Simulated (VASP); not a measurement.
Wanted: the native input for a VASP 6.6.1 run.

* Task: G0W0 quasiparticle levels
* Functional: r2SCAN
* Potentials or basis: VASP PAW PBE potentials, release 64 (Ga_d_GW, P_GW)
* Cutoff: 500 eV
* k mesh: 4 × 4 × 4
* Occupations: gaussian, width 0.01 eV
* Spin: no spin polarisation
* Dipole correction: no
* GW scheme: G0W0
* GW iterations: 1
* Cutoff of the response function: 60
* Frequency points: 48
* Empty bands: 30
* Further INCAR settings: ALGO = EVGW0; EDIFF = 1e-08; NBANDS = 39

GaP:

```
Ga P
1.0
     0.00000    2.72541    2.72541
     2.72541    0.00000    2.72541
     2.72541    2.72541    0.00000
Ga P
1 1
Cartesian
  0.0000 0.0000 0.0000
  1.3627 1.3627 1.3627
```

These files were run (other wordings do the same):

POSCAR

```
GaP
1.0
    0.0000000000      2.7254101930      2.7254101930
    2.7254101930      0.0000000000      2.7254101930
    2.7254101930      2.7254101930      0.0000000000
Ga P
1 1
Direct
    0.0000000000      0.0000000000      0.0000000000
    0.2500000000      0.2500000000      0.2500000000
```

INCAR.step1

```
SYSTEM = GaP
  PREC = Accurate
  ENCUT = 500
  EDIFF = 1E-8
  ISMEAR = 0
  SIGMA = 0.01
  LREAL = .False.
  LASPH = .True.
  NELM = 60
  ALGO = Normal
  LWAVE = .True.
  LCHARG = .False.
  METAGGA = R2SCAN
  LMIXTAU = .True.
```

INCAR.step2

```
SYSTEM = GaP
  PREC = Accurate
  ENCUT = 500
  EDIFF = 1E-8
  ISMEAR = 0
  SIGMA = 0.01
  LREAL = .False.
  LASPH = .True.
  NELM = 1
  ALGO = Exact
  LWAVE = .True.
  LCHARG = .False.
  METAGGA = R2SCAN
  LMIXTAU = .True.
  NBANDS = 39
  LOPTICS = .True.
  ISTART = 1
```

INCAR.step3

```
SYSTEM = GaP
  PREC = Accurate
  ENCUT = 500
  EDIFF = 1E-8
  ISMEAR = 0
  SIGMA = 0.01
  LREAL = .False.
  LASPH = .True.
  ALGO = EVGW0
  LWAVE = .False.
  LCHARG = .False.
  METAGGA = R2SCAN
  LMIXTAU = .True.
  NELMGW = 1
  NBANDS = 39
  ENCUTGW = 60
  NOMEGA = 48
  PRECFOCK = Fast
  ISTART = 1
  NBANDSGW = 17
```

KPOINTS

```
Automatic mesh
0
Gamma
  4 4 4
  0 0 0
```

Potentials or basis: VASP PAW PBE potentials, release 64 (Ga_d_GW, P_GW).

The run is started by

```bash
$ cat potpaw_PBE.64/Ga_d_GW/POTCAR potpaw_PBE.64/P_GW/POTCAR > POTCAR
$ cp INCAR.step1 INCAR
$ mpirun -np 1 vasp_std > vasp.out
$ cp INCAR.step2 INCAR
$ mpirun -np 1 vasp_std > vasp.out
$ cp INCAR.step3 INCAR
$ mpirun -np 1 vasp_std > vasp.out
```

It gave:

* Quasiparticle gap: 2.06 eV
* Least direct quasiparticle gap: 3.01 eV
* Band gap of the starting levels on the mesh: 1.88 eV
* Least direct gap of the starting levels on the mesh: 2.33 eV

Caveat: the k points lie up to 0.50 Å⁻¹ apart; bands, screening cutoff and mesh are small and nothing is extrapolated, so the quasiparticle values aren't converged.

It took 4.6 min on 1 thread of Intel Xeon 8259CL (shared host), peak memory 0.38 GiB.
